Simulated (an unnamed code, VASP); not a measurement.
## One calculation of Ta4C3, two programs

POSCAR

```
Ta4C3
1.0
    4.4247933841      0.0000000000      0.0000000000
    0.0000000000      4.4247933841      0.0000000000
    0.0000000000      0.0000000000      4.4247933841
Ta C
4 3
Direct
    0.0000000000      0.5000000000      0.5000000000
    0.5000000000      0.0000000000      0.5000000000
    0.5000000000      0.5000000000      0.0000000000
    0.0000000000      0.0000000000      0.0000000000
    0.5000000000      0.0000000000     -0.0423748600
    0.0000000000      0.5000000000     -0.0423748600
    0.0000000000      0.0000000000      0.4576251400
```

INCAR.step1

```
SYSTEM = Ta4C3
ALGO = Normal
EDIFF = 1E-4
ENCUT = 520
GGA = PE
ISMEAR = 0
LASPH = .TRUE.
LCHARG = .FALSE.
LREAL = .FALSE.
LWAVE = .TRUE.
NBANDS = 37
NELM = 80
PREC = Accurate
SIGMA = 0.15
```

INCAR.step2

```
SYSTEM = Ta4C3
ALGO = Normal
EDIFF = 1E-6
ENCUT = 520
ISIF = 2
ISMEAR = 0
ISTART = 1
LASPH = .TRUE.
LCHARG = .FALSE.
LMIXTAU = .TRUE.
LREAL = .FALSE.
LWAVE = .FALSE.
METAGGA = R2SCAN
NBANDS = 37
NELM = 80
PREC = Accurate
SIGMA = 0.15
```

Contents of KPOINTS:

```
k-points
0
G
  10 10 10
  0 0 0
```

Input for the unnamed code:

```yaml
crystal:
  lattice:
    - [4.4247933841, 0.0, 0.0]
    - [0.0, 4.4247933841, 0.0]
    - [0.0, 0.0, 4.4247933841]
  atoms:
    - { symbol: Ta, position: [0.0, 0.5, 0.5] }
    - { symbol: Ta, position: [0.5, 0.0, 0.5] }
    - { symbol: Ta, position: [0.5, 0.5, 0.0] }
    - { symbol: Ta, position: [0.0, 0.0, 0.0] }
    - { symbol: C, position: [0.5, 0.0, -0.04237486] }
    - { symbol: C, position: [0.0, 0.5, -0.04237486] }
    - { symbol: C, position: [0.0, 0.0, 0.45762514] }
basis:
  ecutwfc: 500
kpoints:
  mp_grid: { grid: [10, 10, 10] }
hamiltonian:
  xc: r2scan
scf:
  occupations: { method: gaussian, width: 0.15 }
output:
  forces: true
  stress: true
  eigenvalues: true
```

Change from the starting cell: all C atoms moved +0.188 Å, as atom 5 towards its neighbour atom 2 (Ta) at 2.212 Å.

Alike in both runs: task single point; functional r2SCAN; k mesh 10 × 10 × 10; occupations gaussian, width 0.15 eV; no spin polarisation.

```csv
,VASP,unnamed code
version,VASP 6.6.1,unnamed code
potentials or method,"VASP PAW PBE potentials, release 64 (Ta_pv, C)","scalar-relativistic, plane waves, PAW"
plane-wave cutoff (eV),520,500
valence electrons in the cell,56,64
```

```csv
,VASP,unnamed code,unnamed code less VASP
gap on the k mesh at the Fermi level (eV),none,none,-
pressure (GPa),5.4,4.2,-1.17
"traceless stress, the component that is largest in VASP (GPa)",9.24,9.02,-0.221
rms of the force components (eV/Å),1.342,1.335,-0.0070
```

VASP's potentials were made for PBE, not for r2SCAN. Atom by atom the forces differ by 0.007 eV/Å (rms over components). A gap of «none» marks a metal or a gap that the smearing closes. VASP's potentials hold 56 valence electrons a cell and the unnamed code's 64, so a difference there can come from the potentials and not from the codes.

Spin-orbit coupling is off throughout.

Time and hardware:

|  | unnamed code | VASP |
| --- | --- | --- |
| wall time | 29 s | not given |
| run on | 2 threads | 1 core |
| processor | virtual AMD Turin (Zen 5) | Intel Xeon 8259CL |
| launch command | `dft run input.yaml --threads 2 --pin off --max-ram 5120MiB --backend cpu --events-out ev --progress --plain --runs-dir out` | `mpirun -np 1 vasp_std > vasp.out` |

Each time is that of a single run on a shared host, so it is rough. A time includes anything else that the run computed. The unnamed code was a development build.
